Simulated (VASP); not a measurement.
# GaS5 (F-43m) in VASP: single point with PBE

Aim: the single point of GaS5 with PBE.

Everything below comes from runs of VASP 6.6.1. Logs are shortened: lines on timing, memory, paths and dates and some standing lists are left out, and cuts for length are marked.

### 1 The cell of the first run

Symmetry: F-43m, No. 216, cubic system. The conventional cell has a = 7.741 Å, b = 7.741 Å, c = 7.741 Å, α = 90.00°, β = 90.00°, γ = 90.00°. Ga (site symmetry -43m) has 16 S at 3.26 to 3.35 Å within 4.3 Å. Within 3.3 Å of S (site symmetry 3m) lie 9 S at 2.36 to 3.18 Å and 3 Ga at 3.26 Å. S (site symmetry -43m) has 12 S at 3.18 Å and 4 Ga at 3.35 Å within 4.2 Å.

The cell was generated, and may not be a known phase.

### 2 Single point, PBE

INCAR reads:

```
SYSTEM = GaS5
  PREC = Accurate
  ENCUT = 500
  EDIFF = 1E-6
  ISMEAR = 0
  SIGMA = 0.2
  LREAL = .False.
  LASPH = .True.
  NELM = 120
  ALGO = Normal
  ISIF = 2
  LWAVE = .False.
  LCHARG = .False.
  GGA = PE
  NBANDS = 30
  GGA_COMPAT = .False.
```

KPOINTS reads:

```
Automatic mesh
0
Gamma
  4 4 4
  0 0 0
```

POSCAR reads:

```
GaS5
1.0
    0.0000000000      3.8705141570      3.8705141570
    3.8705141570      0.0000000000      3.8705141570
    3.8705141570      3.8705141570      0.0000000000
Ga S
1 5
Direct
    0.0000000000      0.0000000000      0.0000000000
    0.3919889998      0.3919889998      0.8240330007
    0.3919889998      0.8240330007      0.3919889998
    0.8240330007      0.3919889998      0.3919889998
    0.3919889998      0.3919889998      0.3919889998
    0.7500000000      0.7500000000      0.7500000000
```

Potentials or basis: VASP PAW PBE potentials, release 64 (Ga_d, S).

The run is started by

```
> cat potpaw_PBE.64/Ga_d/POTCAR potpaw_PBE.64/S/POTCAR > POTCAR
> mpirun -np 1 vasp_std > vasp.out
```

OUTCAR:

```text
SYSTEM = GaS5
   PREC = Accurate
   ENCUT = 500
   EDIFF = 1E-6
   ISMEAR = 0
   LREAL = .False.
   LASPH = .True.
   NELM = 120
   ISIF = 2
   GGA = PE

 ion  position               nearest neighbor table
   1  0.000  0.000  0.000-
   2  0.392  0.392  0.824-   3 2.36   4 2.36   5 2.36
   3  0.392  0.824  0.392-   2 2.36   4 2.36   5 2.36
   4  0.824  0.392  0.392-   2 2.36   3 2.36   5 2.36
   5  0.392  0.392  0.392-   2 2.36   3 2.36   4 2.36
   6  0.750  0.750  0.750-

  LATTYP: Found a face centered cubic cell.
 ALAT       =     7.7410283140

  Lattice vectors:

 A1 = (   0.0000000000,   3.8705141570,   3.8705141570)
 A2 = (   3.8705141570,   0.0000000000,   3.8705141570)
 A3 = (   3.8705141570,   3.8705141570,   0.0000000000)

Analysis of symmetry for initial positions (statically):
=====================================================================
 Subroutine PRICEL returns:
 Original cell was already a primitive cell.

 Routine SETGRP: Setting up the symmetry group for a
 face centered cubic supercell.

 Subroutine GETGRP returns: Found 24 space group operations
 (whereof 24 operations were pure point group operations)
 out of a pool of 48 trial point group operations.

The static configuration has the point symmetry T_d .

Analysis of symmetry for dynamics (positions and initial velocities):
=====================================================================
 Subroutine PRICEL returns:
 Original cell was already a primitive cell.

 Routine SETGRP: Setting up the symmetry group for a
 face centered cubic supercell.

 Subroutine GETGRP returns: Found 24 space group operations
 (whereof 24 operations were pure point group operations)
 out of a pool of 48 trial point group operations.

The dynamic configuration has the point symmetry T_d .

 Subroutine INISYM returns: Found 24 space group operations
 (whereof 24 operations are pure point group operations),
 and found     1 'primitive' translations

----------------------------------------------------------------------------------------

                                     Primitive cell

  volume of cell :     115.9674

  direct lattice vectors                    reciprocal lattice vectors
     0.000000000  3.870514157  3.870514157    -0.129181804  0.129181804  0.129181804
     3.870514157  0.000000000  3.870514157     0.129181804 -0.129181804  0.129181804
     3.870514157  3.870514157  0.000000000     0.129181804  0.129181804 -0.129181804

  length of vectors
     5.473733614  5.473733614  5.473733614     0.223749447  0.223749447  0.223749447

  position of ions in fractional coordinates (direct lattice)
     0.000000000  0.000000000  0.000000000
     0.391989000  0.391989000  0.824033001
     0.391989000  0.824033001  0.391989000
     0.824033001  0.391989000  0.391989000
     0.391989000  0.391989000  0.391989000
     0.750000000  0.750000000  0.750000000

  ion indices of the primitive-cell ions
   primitive index   ion index
                 1           1
                 2           2
                 3           3
                 4           4
                 5           5
                 6           6

----------------------------------------------------------------------------------------

 KPOINTS: Automatic mesh

Automatic generation of k-mesh.
 Grid dimensions read from file:
 generate k-points for:    4    4    4

 Generating k-lattice:

  Cartesian coordinates                     Fractional coordinates (reciprocal lattice)
    -0.032295451  0.032295451  0.032295451     0.250000000  0.000000000  0.000000000
     0.032295451 -0.032295451  0.032295451     0.000000000  0.250000000  0.000000000
     0.032295451  0.032295451 -0.032295451     0.000000000  0.000000000  0.250000000

  Length of vectors
     0.055937362  0.055937362  0.055937362

  Shift w.r.t. Gamma in fractional coordinates (k-lattice)
     0.000000000  0.000000000  0.000000000

 Subroutine IBZKPT returns following result:
 ===========================================

 Found      8 irreducible k-points:

 Following reciprocal coordinates:
            Coordinates               Weight
  0.000000  0.000000  0.000000      1.000000
  0.250000  0.000000  0.000000      8.000000
  0.500000  0.000000  0.000000      4.000000
  0.250000  0.250000  0.000000      6.000000
  0.500000  0.250000  0.000000     24.000000
 -0.250000  0.250000  0.000000     12.000000
  0.500000  0.500000  0.000000      3.000000
 -0.250000  0.500000  0.250000      6.000000
   k-points           NKPTS =      8   k-points in BZ     NKDIM =      8   number of bands    NBANDS=     30
   number of dos      NEDOS =    301   number of ions     NIONS =      6
   total plane-waves  NPLWV =  64000
   dimension x,y,z NGX =    40 NGY =   40 NGZ =   40
   dimension x,y,z NGXF=    80 NGYF=   80 NGZF=   80
   ions per type =               1   5
   NGX,Y,Z   is equivalent  to a cutoff of  12.15, 12.15, 12.15 a.u.
   NGXF,Y,Z  is equivalent  to a cutoff of  24.30, 24.30, 24.30 a.u.
 SYSTEM =  GaS5
   PREC   = accura    normal or accurate (medium, high low for compatibility)
   ISTART =      0    job   : 0-new  1-cont  2-samecut
   ICHARG =      2    charge: 1-file 2-atom 10-const
   ISPIN  =      1    spin polarized calculation?
   LNONCOLLINEAR =      F non collinear calculations
   LSORBIT =      F    spin-orbit coupling
   LASPH  =      T    aspherical Exc in radial PAW
   ENCUT  =  500.0 eV  36.75 Ry    6.06 a.u.   9.98  9.98  9.98*2*pi/ulx,y,z
   NELM   =    120;   NELMIN=  2; NELMDL= -5     # of ELM steps
   EDIFF  = 0.1E-05   stopping-criterion for ELM
   LREAL  =      F    real-space projection
   EDIFFG = 0.1E-04   stopping-criterion for IOM
   NSW    =      0    number of steps for IOM
   IBRION =     -1    ionic relax: 0-MD 1-quasi-New 2-CG
   NFREE  =      0    steps in history (QN), initial steepest desc. (CG)
   ISIF   =      2    stress and relaxation
   ISYM   =      2    0-nonsym 1-usesym 2-fastsym
   POTIM  = 0.5000    time-step for ionic-motion
   TEBEG  =    0.0;   TEEND  =   0.0 temperature during run
   PSTRESS=    0.0 pullay stress
   NELECT =      43.0000    total number of electrons
   NUPDOWN=      -1.0000    fix difference up-down
   EMIN   =  10.00;   EMAX   =-10.00  energy-range for DOS
   EFERMI =   0.00;   METHOD = LEGACY
   ISMEAR =     0;   SIGMA  =   0.20  broadening in eV -4-tet -1-fermi 0-gaus
   EFERMI_NEDOS =   21; number of points for ismear=-14 and -15
   IALGO  =     38    algorithm
   IMIX   =      4    mixing-type and parameters
     AMIX     =   0.40;   BMIX     =  1.00
     AMIX_MAG =   1.60;   BMIX_MAG =  1.00
  volume/ion in A,a.u.               =      19.33       130.43
  Fermi-wavevector in a.u.,A,eV,Ry     =   1.176122  2.222548 18.820431  1.383263
  Thomas-Fermi vector in A             =   2.312491
   LORBIT       =      0    0 simple, 1 ext, 2 COOP (PROOUT), +10 PAW based schemes
   GGA     = PE    functional components
   LHFCALC =     F    Hartree Fock is set to
   AEXX    =    0.0000 exact exchange contribution
   IVDW    =     0    specifies the selected vdW correction
   LEPSILON=     F    determine dielectric tensor
   LRPA    =     F    only Hartree local field effects (RPA)
 non-spin polarized calculation
 Gauss-broadening in eV      SIGMA  =   0.20
  energy-cutoff  :      500.00
  volume of cell :      115.97
 maximum number of plane-waves:      2954
   NGX = 19   NGY = 19   NGZ = 19

 number of electron      43.0000009 magnetization

 Free energy of the ion-electron system (eV)
  ---------------------------------------------------
  ext. energy  EPLUGINS =         0.00000000
  ---------------------------------------------------
  free energy    TOTEN  =       -17.96364939 eV

  energy without entropy =      -17.84691438  energy(sigma->0) =      -17.90528189

 E-fermi :   5.3817     XC(G=0): -10.1855

 val. band max:        5.2322445800   @ k =  -0.2500   0.2500   0.0000
 cond. band min:       5.4284353229   @ k =   0.2500   0.2500   0.0000
 fundamental gap:      0.1961907429
 Fermi energy:         5.3817086790

 k-point     1 :       0.0000    0.0000    0.0000
  band No.  band energies     occupation
      1     -11.9241      2.00000
      2      -9.1356      2.00000
      3      -9.1356      2.00000
      4      -9.1327      2.00000
      5      -9.1327      2.00000
      6      -9.1327      2.00000
[... 22 lines left out ...]
     29       9.6217      0.00000
     30      11.1024      0.00000

 k-point     2 :       0.2500    0.0000    0.0000
  band No.  band energies     occupation
      1     -11.7892      2.00000
      2      -9.1395      2.00000
      3      -9.1395      2.00000
      4      -9.1354      2.00000
      5      -9.1309      2.00000
      6      -9.1309      2.00000
[... 22 lines left out ...]
     29       9.5060      0.00000
     30      12.0327      0.00000

 k-point     3 :       0.5000    0.0000    0.0000
  band No.  band energies     occupation
      1     -11.6334      2.00000
      2      -9.1430      2.00000
      3      -9.1430      2.00000
      4      -9.1407      2.00000
      5      -9.1294      2.00000
      6      -9.1294      2.00000
[... 22 lines left out ...]
     29       9.4296      0.00000
     30      12.2698      0.00000

 k-point     4 :       0.2500    0.2500    0.0000
  band No.  band energies     occupation
      1     -11.7442      2.00000
      2      -9.1425      2.00000
      3      -9.1350      2.00000
      4      -9.1333      2.00000
      5      -9.1308      2.00000
      6      -9.1308      2.00000
[... 22 lines left out ...]
     29       9.2842      0.00000
     30      12.6612      0.00000

 k-point     5 :       0.5000    0.2500    0.0000
  band No.  band energies     occupation
      1     -11.5870      2.00000
      2      -9.1412      2.00000
      3      -9.1387      2.00000
      4      -9.1332      2.00000
      5      -9.1299      2.00000
      6      -9.1290      2.00000
[... 22 lines left out ...]
     29       9.3916      0.00000
     30      12.6662      0.00000

 k-point     6 :      -0.2500    0.2500    0.0000
  band No.  band energies     occupation
      1     -11.6393      2.00000
      2      -9.1423      2.00000
      3      -9.1411      2.00000
      4      -9.1341      2.00000
      5      -9.1302      2.00000
      6      -9.1299      2.00000
[... 22 lines left out ...]
     29       9.6003      0.00000
     30      12.7843      0.00000

 k-point     7 :       0.5000    0.5000    0.0000
  band No.  band energies     occupation
      1     -11.5361      2.00000
      2      -9.1405      2.00000
      3      -9.1345      2.00000
      4      -9.1283      2.00000
      5      -9.1283      2.00000
      6      -9.1234      2.00000
[... 22 lines left out ...]
     29       8.9568      0.00000
     30      13.0282      0.00000

 k-point     8 :      -0.2500    0.5000    0.2500
  band No.  band energies     occupation
      1     -11.5329      2.00000
      2      -9.1395      2.00000
      3      -9.1389      2.00000
      4      -9.1325      2.00000
      5      -9.1283      2.00000
      6      -9.1261      2.00000
[... 22 lines left out ...]
     29       9.7885      0.00000
     30      13.0292      0.00000

------------------------ aborting loop because EDIFF is reached ----------------------------------------

  FORCE on cell =-STRESS in cart. coord.  units (eV):
  Direction    XX          YY          ZZ          XY          YZ          ZX
  --------------------------------------------------------------------------------------
  -------------------------------------------------------------------------------------
  Total       -0.1289459     -0.1289459     -0.1289459     -0.0000000     -0.0000000     -0.0000000
  in kB       -1.7814849     -1.7814849     -1.7814849     -0.0000000     -0.0000000     -0.0000000
  external PRESSURE =      -1.7814849 kB  Pullay stress =       0.0000000 kB

 VOLUME and BASIS-vectors are now :
 -----------------------------------------------------------------------------
  energy-cutoff  :      500.00
  volume of cell :      115.97
      direct lattice vectors                 reciprocal lattice vectors
     0.000000000  3.870514157  3.870514157    -0.129181804  0.129181804  0.129181804
     3.870514157  0.000000000  3.870514157     0.129181804 -0.129181804  0.129181804
     3.870514157  3.870514157  0.000000000     0.129181804  0.129181804 -0.129181804

 POSITION                                       TOTAL-FORCE (eV/Angst)
 -----------------------------------------------------------------------------------
      0.00000      0.00000      0.00000        -0.000000     -0.000000     -0.000000
      4.70663      4.70663      3.03440        -0.041757     -0.041757      0.041757
      4.70663      3.03440      4.70663        -0.041757      0.041757     -0.041757
      3.03440      4.70663      4.70663         0.041757     -0.041757     -0.041757
      3.03440      3.03440      3.03440         0.041757      0.041757      0.041757
      5.80577      5.80577      5.80577        -0.000000     -0.000000     -0.000000
 -----------------------------------------------------------------------------------
    total drift:                               -0.000001     -0.000001     -0.000001

  FREE ENERGIE OF THE ION-ELECTRON SYSTEM (eV)
  ---------------------------------------------------
  free  energy   TOTEN  =       -17.9636493941 eV

  energy  without entropy=      -17.8469143789  energy(sigma->0) =      -17.90528189
```

Wall time 21 s (1 thread of Intel Xeon 8481C, shared host); peak memory 0.24 GiB.

What came out:

```
Free energy            : -17.9636 eV
Pressure               : -0.2 GPa
Largest force          : 0.072 eV/Å
Band gap on the k mesh : zero (an odd number of electrons rules out a gap without spin polarisation)
```

Forces in eV/Å, atoms in the order of the input:
```
Ga   0.000  0.000  0.000
S   -0.042 -0.042  0.042
S   -0.042  0.042 -0.042
S    0.042 -0.042 -0.042
S    0.042  0.042  0.042
S    0.000  0.000  0.000
```

Levels at points of the mesh, in eV from the Fermi level:
```tsv
k point	band 17	band 18	band 19	band 20	band 21	band 22	band 23	band 24	band 25	band 26
(0.00, 0.00, 0.00)	-3.50	-1.48	-1.48	-1.48	1.08	1.08	1.08	1.62	1.62	1.62
(0.50, 0.00, 0.00)	-3.83	-1.97	-1.97	-0.98	-0.21	0.20	0.20	1.12	2.20	2.20
(0.50, 0.50, 0.00)	-2.25	-2.25	-1.72	-1.04	-1.01	-0.66	0.22	0.22	1.85	1.85
```

Caveat: an odd number of electrons without spin polarisation forces a metal; a magnetic or distorted state may lie lower.

The gap in the log of VASP goes by the Fermi energy; the results here count the filled bands.